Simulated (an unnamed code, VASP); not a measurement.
**One calculation of Ca2Zr2N, two programs**

The input INCAR:

```
SYSTEM = Ca2Zr2N
PREC     = Accurate       ! precision mode
ENCUT    = 600            ! plane-wave cutoff, eV
EDIFF    = 1E-6           ! SCF threshold, eV
ISMEAR   = 0              ! smearing method
SIGMA    = 0.1            ! smearing width, eV
LREAL    = .False.        ! projectors in reciprocal space
LASPH    = .True.         ! aspherical terms in the spheres
NELM     = 60             ! most SCF steps
ALGO     = Normal         ! electronic algorithm
ISIF     = 3              ! what is computed and relaxed
LWAVE    = .False.        ! write WAVECAR
LCHARG   = .False.        ! write CHGCAR
GGA      = PE             ! functional
IBRION   = 2              ! ionic algorithm
NSW      = 100            ! ionic steps
EDIFFG   = -0.01          ! ionic threshold
```

Contents of KPOINTS:

```
regular mesh
0
Gamma
  12 12 4
  0 0 0
```

File POSCAR:

```
Ca2Zr2N
1.0
    4.4208760396      0.0000000000      0.0000000000
   -2.2104380198      3.8285909573      0.0000000000
    0.0000000000      0.0000000000      8.9020839540
Ca Zr N
2 2 1
Direct
    0.0000000000      0.0000000000      0.7654352576
    0.0000000000      0.0000000000      0.2345647424
    0.3333333333      0.6666666667      0.5000000000
    0.6666666667      0.3333333333      0.5000000000
    0.0000000000      0.0000000000      0.5000000000
```

Input for the unnamed code:

```yaml
crystal:
  lattice:
    - [4.4208760396, 0.0, 0.0]
    - [-2.2104380198, 3.8285909573, 0.0]
    - [0.0, 0.0, 8.902083954]
  atoms:
    - { symbol: Ca, position: [0.0, 0.0, 0.7654352576] }
    - { symbol: Ca, position: [0.0, 0.0, 0.2345647424] }
    - { symbol: Zr, position: [0.3333333333, 0.6666666667, 0.5] }
    - { symbol: Zr, position: [0.6666666667, 0.3333333333, 0.5] }
    - { symbol: "N", position: [0.0, 0.0, 0.5] }
basis:
  ecutwfc: 420
kpoints:
  mp_grid: { grid: [12, 12, 4] }
hamiltonian:
  xc: pbe
scf:
  occupations: { method: gaussian, width: 0.1 }
output:
  forces: true
  stress: true
  eigenvalues: true
  write_density: true
  write_potential: true
  elf: true
  volumetric_format: npy
relax:
  adjacent_minimum: "off"
  f_tol: 0.01
  max_steps: 80
  cell: { stress_tol: 0.05 }
```

Alike in both runs: task relaxation of cell and atoms; functional PBE; k mesh 12 × 12 × 4; occupations gaussian, width 0.1 eV; no spin polarisation.

```csv
,VASP,unnamed code
version,VASP 6.6.1,unnamed code
potentials or method,"VASP PAW PBE potentials, release 64 (Ca_sv, Zr_sv, N)","scalar-relativistic, plane waves, PAW"
plane-wave cutoff (eV),600,420
valence electrons in the cell,49,49
```

|  | VASP | unnamed code | unnamed code less VASP |
| --- | --- | --- | --- |
| gap on the k mesh at the Fermi level, each at its own relaxed structure (eV) | none | none | - |
| relaxed volume (Å³/atom) | 30.14 | 30.16 | +0.022 |
| relaxed length of the cell vector where the two differ most in proportion (Å) | 8.947 | 8.952 | +0.0043 |

A gap of «none» marks a metal or a gap that the smearing closes.

Cost of the runs:

- unnamed code: 87 s of wall time on 1 thread of an Arm Neoverse V1, started by `dft run input.yaml --threads 1 --pin off --max-ram 2560MiB --backend cpu --events-out ev --progress --plain --runs-dir out`.

Each time is that of a single run on a host shared with other jobs, which can slow it. The unnamed code's time covers its whole relaxation, of 5 steps. The unnamed code was a development build. These times show the scale of the cost.
